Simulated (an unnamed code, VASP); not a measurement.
# Two plane-wave programs on CaNb

Contents of INCAR:

```
SYSTEM = CaNb
  PREC = Accurate
  ENCUT = 600
  EDIFF = 1E-6
  ISMEAR = 0
  SIGMA = 0.1
  LREAL = .False.
  LASPH = .True.
  NELM = 100
  ALGO = Fast
  ISIF = 3
  LWAVE = .False.
  LCHARG = .False.
  GGA = PE
  IBRION = 2
  NSW = 100
  EDIFFG = -0.01
```

KPOINTS

```
Automatic mesh
0
Gamma
  16 16 16
  0 0 0
```

POSCAR

```
CaNb
1.0
    3.6852425953      0.0000000000      0.0000000000
    0.0000000000      3.6852425953      0.0000000000
    0.0000000000      0.0000000000      3.6852425953
Ca Nb
1 1
Direct
    0.0000000000      0.0000000000      0.0000000000
    0.5000000000      0.5000000000      0.5000000000
```

Input for the unnamed code:

```yaml
crystal:
  lattice:
    - [3.6852425953, 0.0, 0.0]
    - [0.0, 3.6852425953, 0.0]
    - [0.0, 0.0, 3.6852425953]
  atoms:
    - { symbol: Ca, position: [0.0, 0.0, 0.0] }
    - { symbol: Nb, position: [0.5, 0.5, 0.5] }
basis:
  ecutwfc: 420
kpoints:
  mp_grid: { grid: [16, 16, 16] }
hamiltonian:
  xc: pbe
scf:
  occupations: { method: gaussian, width: 0.1 }
output:
  forces: true
  stress: true
  eigenvalues: true
relax:
  adjacent_minimum: "off"
  f_tol: 0.01
  max_steps: 80
  cell: { stress_tol: 0.05 }
```

Alike in both runs: task relaxation of cell and atoms; functional PBE; k mesh 16 × 16 × 16; occupations gaussian, width 0.1 eV; no spin polarisation.

```csv
,VASP,unnamed code
version,VASP 6.6.1,unnamed code
potentials or method,"VASP PAW PBE potentials, release 64 (Ca_sv, Nb_sv)","scalar-relativistic, plane waves, PAW"
plane-wave cutoff (eV),600,420
valence electrons in the cell,23,23
```

```csv
,VASP,unnamed code,unnamed code less VASP
"gap on the k mesh at the Fermi level, each at its own relaxed structure (eV)",none,none,-
relaxed volume (Å³/atom),24.78,24.76,-0.020
relaxed length of the cell vector where the two differ most in proportion (Å),3.673,3.672,-0.0010
```

A gap of «none» marks a metal or a gap that the smearing closes.

Cost of the runs:

|  | unnamed code | VASP |
| --- | --- | --- |
| wall time | 28 s | not given |
| run on | 1 thread | 1 core |
| processor | Intel Xeon Platinum 8375C (Ice Lake) | Intel Xeon 6975P-C (Granite Rapids) |
| launch command | `dft run input.yaml --threads 1 --pin off --max-ram 2560MiB --backend cpu --events-out ev --progress --plain --runs-dir out` | `mpirun -np 1 vasp_std > vasp.out` |

Each time is that of a single run on a host shared with other jobs, which can slow it. The unnamed code's time covers its whole relaxation, of 4 steps. The unnamed code was a development build.
